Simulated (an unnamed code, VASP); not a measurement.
NiSb in VASP and in the unnamed code

```
Sb Ni
1.0
     3.92800    0.00000    0.00000
    -1.96400    3.40175    0.00000
     0.00000    0.00000    5.12000
Sb Ni
2 2
Direct
  0.66667 0.33333 0.75000
  0.33333 0.66667 0.25000
  0.00000 0.00000 0.50000
  0.00000 0.00000 0.00000
```

Alike in both runs: task single point; functional PBEsol; k mesh 8 × 8 × 5; occupations fermi-dirac, width 0.05 eV; collinear spin.

|  | VASP | unnamed code |
| --- | --- | --- |
| version | VASP 6.6.1 | unnamed code |
| potentials or method | VASP PAW PBE potentials, release 64 (Sb, Ni) | unnamed-code PAW |
| plane-wave cutoff (eV) | 520 | 420 |
| valence electrons in the cell | 30 | 66 |

VASP gave:

- gap on the k mesh at the Fermi level (eV): none
- pressure (GPa): -2.0
- traceless stress, the component that is largest in VASP (GPa): -0.48
- net moment per atom (μB): 0.00

Question: What did the unnamed code give for the same quantities?

Answer: gap on the k mesh at the Fermi level (eV): none; pressure (GPa): -2.0; traceless stress, the component that is largest in VASP (GPa): -0.58; net moment per atom (μB): 0.00.

VASP's potentials were made for PBE, not for PBEsol. A gap of «none» marks a metal or a gap that the smearing closes. VASP's potentials hold 30 valence electrons a cell and the unnamed code's 66, so a difference there can come from the potentials and not from the codes.

Spin-orbit coupling is off throughout.

Cost of the runs:

|  | VASP | unnamed code |
| --- | --- | --- |
| wall time | not given | 38 s |
| run on | 1 core | 2 threads |
| processor | virtual AMD Turin | AMD EPYC 7R43 (Zen 3) |
| launch command | `mpirun -np 1 vasp_std > vasp.out` | `dft run input.yaml --threads 2 --pin off --max-ram 5632MiB --backend cpu --events-out ev --progress --plain --runs-dir out` |

Each time is that of a single run on a host shared with other jobs, which can slow it. A run may also have computed things that aren't shown. The unnamed code was a development build. These times show the scale of the cost.
